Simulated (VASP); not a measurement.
Write the native input for VASP 6.6.1 that does the following.

```
Task                               : single point
Functional                         : HSE06
Potentials or basis                : VASP PAW PBE potentials, release 64 (K_sv, F)
Cutoff                             : 520 eV
k mesh                             : 4 × 4 × 4
Occupations                        : gaussian, width 0.01 eV
Spin                               : no spin polarisation
Dipole correction                  : no
Grid for exact exchange (PRECFOCK) : Normal
Further INCAR settings             : ALGO = Normal; EDIFF = 1e-06; NBANDS = 15
Share of exact exchange            : 0.25
Screening parameter                : 0.2079 1/Å
```

Crystal: KF.

```
K F
1.0
     0.00000    2.65896    2.65896
     2.65896    0.00000    2.65896
     2.65896    2.65896    0.00000
K F
1 1
Cartesian
  0.0000 0.0000 0.0000
  2.6590 2.6590 2.6590
```

One way to write it, as run:

POSCAR

```
KF
1.0
    0.0000000000      2.6589605635      2.6589605635
    2.6589605635      0.0000000000      2.6589605635
    2.6589605635      2.6589605635      0.0000000000
K F
1 1
Direct
    0.0000000000      0.0000000000      0.0000000000
    0.5000000000      0.5000000000      0.5000000000
```

INCAR.step1

```
ALGO = Normal
EDIFF = 1E-5
ENCUT = 520
GGA = PE
GGA_COMPAT = False
ISIF = 2
ISMEAR = 0
LASPH = True
LCHARG = False
LREAL = False
LWAVE = True
NBANDS = 15
NELM = 120
PREC = Accurate
SIGMA = 0.01
```

INCAR.step2

```
ALGO = Normal
EDIFF = 1E-6
ENCUT = 520
GGA = PE
GGA_COMPAT = False
HFSCREEN = 0.2079
ISIF = 2
ISMEAR = 0
ISTART = 1
LASPH = True
LCHARG = False
LHFCALC = True
LREAL = False
LWAVE = False
NBANDS = 15
NELM = 120
PREC = Accurate
PRECFOCK = Normal
SIGMA = 0.01
```

KPOINTS

```
k-points
0
Gamma
  4 4 4
```

Potentials or basis: VASP PAW PBE potentials, release 64 (K_sv, F).

Run with:

```sh
$ cat potpaw_PBE.64/K_sv/POTCAR potpaw_PBE.64/F/POTCAR > POTCAR
$ cp INCAR.step1 INCAR
$ mpirun -np 1 vasp_std > vasp.out
$ cp INCAR.step2 INCAR
$ mpirun -np 1 vasp_std > vasp.out
```

Results of the run:

```json
{
 "Pressure": "1.1 GPa",
 "Band gap on the k mesh": "8.24 eV"
}
```

Caveat: the k points lie up to 0.51 Å⁻¹ apart; the PAW data sets were made with another functional, which shifts forces and pressure a little.

Run time: 5.1 min on 1 thread of Intel Xeon 8481C (shared host), peak memory 0.27 GiB.
